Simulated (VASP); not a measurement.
Ni:

```
Ni
1.0
     0.00000    1.76725    1.76725
     1.76725    0.00000    1.76725
     1.76725    1.76725    0.00000
Ni
1
Direct
  0.00000 0.00000 0.00000
```

Base run:

* Program: VASP 6.6.1
* Functional: PBE
* Potentials or basis: VASP PAW PBE potentials, release 64 (Ni)
* Cutoff: 600 eV
* k mesh: 13 × 13 × 13
* Occupations: fermi-dirac, width 0.1 eV
* Spin: collinear spin, ferromagnetic start
* Starting moments: [0.24] μB
* Fixed moment: 0.24 μB

Its results: pressure -3.1 GPa; site moments Ni +0.25 μB.

Problem. The run is repeated on the same cell with these changes: fixed moment from 0.24 μB to 0.95 μB; moments at the start from [0.24] to [0.95]. What comes out?

Solution. Pressure 0.2 GPa; site moments Ni +0.95 μB.

Caveats: the total moment is fixed, so each spin has its own Fermi level and the state may be an excited one; the cell stands under tension (at least some runs).

Time and hardware: of two timed runs behind this (PBE single point), the shorter took 45 s of wall time and the longer 55 s, on one MPI rank of AMD EPYC (Zen 3) or Intel Xeon 8481C. Launch command: `mpirun -np 1 vasp_std > vasp.out`. The hosts were shared with other jobs.
